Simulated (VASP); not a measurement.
# CdS (P6_3mc) in VASP: further runs, part 2 of 2

VASP 6.6.1. The steps go on from the part before.

**3. Relaxation of cell and atoms, PBE**

This run uses another cell than the first one, of 24.89 Å³/atom.

Contents of INCAR:

```
PREC     = Accurate       # precision mode
ENCUT    = 500            # plane-wave cutoff, eV
EDIFF    = 1E-7           # SCF threshold, eV
ISMEAR   = 0              # smearing method
SIGMA    = 0.02           # smearing width, eV
LREAL    = F              # projectors in reciprocal space
LASPH    = T              # aspherical terms in the spheres
NELM     = 120            # most SCF steps
ALGO     = Normal         # electronic algorithm
ISIF     = 3              # what is computed and relaxed
LWAVE    = F              # write WAVECAR
LCHARG   = F              # write CHGCAR
GGA      = PE             # functional
IBRION   = 2              # ionic algorithm
NSW      = 100            # ionic steps
EDIFFG   = -0.002         # ionic threshold
GGA_COMPAT= F            
NELMIN   = 4
```

Contents of KPOINTS:

```
Automatic mesh
0
Gamma
  6 6 4
```

Contents of POSCAR:

```
CdS
1.0
    4.1370000000      0.0000000000      0.0000000000
   -2.0685000000      3.5827470955      0.0000000000
    0.0000000000      0.0000000000      6.7160000000
Cd S
2 2
Direct
    0.3333333333      0.6666666667      0.0000000000
    0.6666666667      0.3333333333      0.5000000000
    0.3333333333      0.6666666667      0.3770000000
    0.6666666667      0.3333333333      0.8770000000
```

Potentials or basis: VASP PAW PBE potentials, release 64 (Cd, S).

The run is started by

```
> cat potpaw_PBE.64/Cd/POTCAR potpaw_PBE.64/S/POTCAR > POTCAR
> mpirun -np 1 vasp_std > vasp.out
```

OUTCAR:

```text
PREC = Accurate
   ENCUT = 500
   EDIFF = 1E-7
   ISMEAR = 0
   LREAL = F
   LASPH = T
   NELM = 120
   ISIF = 3
   GGA = PE
   IBRION = 2
   NSW = 100
   EDIFFG = -0.002
   NELMIN = 4

 ion  position               nearest neighbor table
   1  0.333  0.667  0.000-   4 2.53   4 2.53   4 2.53   3 2.53
   2  0.667  0.333  0.500-   3 2.53   3 2.53   3 2.53   4 2.53
   3  0.333  0.667  0.377-   2 2.53   2 2.53   2 2.53   1 2.53
   4  0.667  0.333  0.877-   1 2.53   1 2.53   1 2.53   2 2.53

  LATTYP: Found a hexagonal cell.
 ALAT       =     4.1370000000
 C/A-ratio  =     1.6233985980

  Lattice vectors:

 A1 = (   4.1370000000,   0.0000000000,   0.0000000000)
 A2 = (  -2.0685000000,   3.5827470955,   0.0000000000)
 A3 = (   0.0000000000,   0.0000000000,   6.7160000000)

Analysis of symmetry for initial positions (statically):
=====================================================================
 Subroutine PRICEL returns:
 Original cell was already a primitive cell.

 Routine SETGRP: Setting up the symmetry group for a
 hexagonal supercell.

 Subroutine GETGRP returns: Found 12 space group operations
 (whereof  6 operations were pure point group operations)
 out of a pool of 24 trial point group operations.

The static configuration has the point symmetry C_3v.
 The point group associated with its full space group is C_6v.

Analysis of symmetry for dynamics (positions and initial velocities):
=====================================================================
 Subroutine PRICEL returns:
 Original cell was already a primitive cell.

 Routine SETGRP: Setting up the symmetry group for a
 hexagonal supercell.

 Subroutine GETGRP returns: Found 12 space group operations
 (whereof  6 operations were pure point group operations)
 out of a pool of 24 trial point group operations.

The dynamic configuration has the point symmetry C_3v.
[... 119 lines left out ...]
     AMIX     =   0.40;   BMIX     =  1.00
     AMIX_MAG =   1.60;   BMIX_MAG =  1.00
  volume/ion in A,a.u.               =      24.89       167.94
  Fermi-wavevector in a.u.,A,eV,Ry     =   1.166375  2.204129 18.509783  1.360431
  Thomas-Fermi vector in A             =   2.302889
   LORBIT       =      0    0 simple, 1 ext, 2 COOP (PROOUT), +10 PAW based schemes
   GGA     = PE    functional components
   LHFCALC =     F    Hartree Fock is set to
   AEXX    =    0.0000 exact exchange contribution
   IVDW    =     0    specifies the selected vdW correction
   LEPSILON=     F    determine dielectric tensor
   LRPA    =     F    only Hartree local field effects (RPA)
 conjugate gradient relaxation of ions
 non-spin polarized calculation
 Gauss-broadening in eV      SIGMA  =   0.02
  energy-cutoff  :      500.00
  volume of cell :       99.54
 maximum number of plane-waves:      2559
   NGX = 15   NGY = 15   NGZ = 25

--------------------------------------- Ionic step        1  -------------------------------------------

 number of electron      35.9999983 magnetization

 Free energy of the ion-electron system (eV)
  ---------------------------------------------------
  ext. energy  EPLUGINS =         0.00000000
  ---------------------------------------------------
  free energy    TOTEN  =       -12.25030947 eV

  energy without entropy =      -12.25030947  energy(sigma->0) =      -12.25030947

------------------------ aborting loop because EDIFF is reached ----------------------------------------

  FORCE on cell =-STRESS in cart. coord.  units (eV):
  Direction    XX          YY          ZZ          XY          YZ          ZX
  --------------------------------------------------------------------------------------
  -------------------------------------------------------------------------------------
  Total        1.8530910      1.8530910      1.9315495      0.0000000      0.0000000      0.0000000
  in kB       29.8259965     29.8259965     31.0888069      0.0000000      0.0000000      0.0000000
  external PRESSURE =      30.2469333 kB  Pullay stress =       0.0000000 kB
[... 95 lines left out ...]
  FREE ENERGIE OF THE ION-ELECTRON SYSTEM (eV)
  ---------------------------------------------------
  free  energy   TOTEN  =       -12.2965071328 eV

  energy  without entropy=      -12.2965071328  energy(sigma->0) =      -12.29650713

[... ionic steps 4 to 7 ...]

--------------------------------------- Ionic step        8  -------------------------------------------

 number of electron      35.9999981 magnetization

------------------------ aborting loop because EDIFF is reached ----------------------------------------
[... 71 lines left out ...]
--------------------------------------- Ionic step       10  -------------------------------------------

 number of electron      35.9999981 magnetization

 Free energy of the ion-electron system (eV)
  ---------------------------------------------------
  ext. energy  EPLUGINS =         0.00000000
  ---------------------------------------------------
  free energy    TOTEN  =       -12.29653415 eV

  energy without entropy =      -12.29653415  energy(sigma->0) =      -12.29653415

 E-fermi :   0.9948     XC(G=0):  -8.8961

 val. band max:        0.8731413512   @ k =   0.0000   0.0000   0.0000
 cond. band min:       1.9738781595   @ k =   0.0000   0.0000   0.0000
 fundamental gap:      1.1007368083
 Fermi energy:         0.9947506777

 k-point     1 :       0.0000    0.0000    0.0000
  band No.  band energies     occupation
      1     -11.1876      2.00000
      2     -10.8041      2.00000
      3      -6.6618      2.00000
      4      -6.6557      2.00000
      5      -6.6557      2.00000
      6      -6.5823      2.00000
[... 545 lines left out ...]
  FREE ENERGIE OF THE ION-ELECTRON SYSTEM (eV)
  ---------------------------------------------------
  free  energy   TOTEN  =       -12.2965341493 eV

  energy  without entropy=      -12.2965341493  energy(sigma->0) =      -12.29653415

 reached required accuracy - stopping structural energy minimisation
```

OSZICAR:

```text
N       E                     dE             d eps       ncg     rms          rms(c)
DAV:   1     0.241716911211E+03    0.24172E+03   -0.17288E+04   924   0.145E+03
DAV:   2    -0.150778254528E+00   -0.24187E+03   -0.23648E+03  1032   0.354E+02
[... 84 lines left out ...]
       N       E                     dE             d eps       ncg     rms          rms(c)
DAV:   1    -0.122965352728E+02   -0.32304E-05   -0.46526E-03   924   0.454E-01    0.273E-02
DAV:   2    -0.122965343466E+02    0.92625E-06   -0.72574E-05  1056   0.666E-02    0.896E-03
DAV:   3    -0.122965336635E+02    0.68304E-06   -0.20315E-06  1074   0.128E-02    0.634E-03
DAV:   4    -0.122965338760E+02   -0.21241E-06   -0.66709E-07  1020   0.597E-03    0.245E-03
DAV:   5    -0.122965340655E+02   -0.18952E-06   -0.79701E-08   468   0.224E-03    0.741E-04
DAV:   6    -0.122965341493E+02   -0.83845E-07   -0.10411E-08   462   0.111E-03
  10 F= -.12296534E+02 E0= -.12296534E+02  d E =-.213670E-05
```

Wall time 7.1 min (1 thread of Intel Xeon 8481C, shared host); peak memory 0.22 GiB.

What came out:

```
Free energy                           : -12.2965 eV
Relaxed volume                        : 26.17 Å³/atom
Relaxed cell                          : a = 4.204 Å, b = 4.204 Å, c = 6.839 Å, α = 90.00°, β = 90.00°, γ = 120.00°
Space group after relaxing (to 0.1 Å) : P6_3mc (No. 186)
Energy gained by relaxing             : 11.6 meV/atom
Ionic steps                           : 10
Pressure after relaxing               : 0.0 GPa
Band gap on the k mesh                : 1.10 eV
```

The path:
```csv
step,energy change (eV),largest force (eV/Å),pressure (GPa),volume (Å³)
1,0.0000,0.0006,3.02,99.54
2,-0.0412,0.0037,-0.88,106.47
3,-0.0462,0.0028,0.01,104.66
4,-0.0462,0.0029,-0.05,104.76
5,-0.0462,0.0043,0.01,104.65
6,-0.0462,0.0043,0.01,104.65
7,-0.0462,0.0040,0.00,104.66
8,-0.0462,0.0032,0.00,104.68
9,-0.0462,0.0030,0.00,104.68
10,-0.0462,0.0010,0.00,104.66
```

Final structure:
```
Cd S
1.0
     4.20367    0.00000    0.00000
    -2.10184    3.64049    0.00000
     0.00000    0.00000    6.83930
Cd S
2 2
Direct
  0.33333 0.66667 0.00023
  0.66667 0.33333 0.50023
  0.33333 0.66667 0.37677
  0.66667 0.33333 0.87677
```
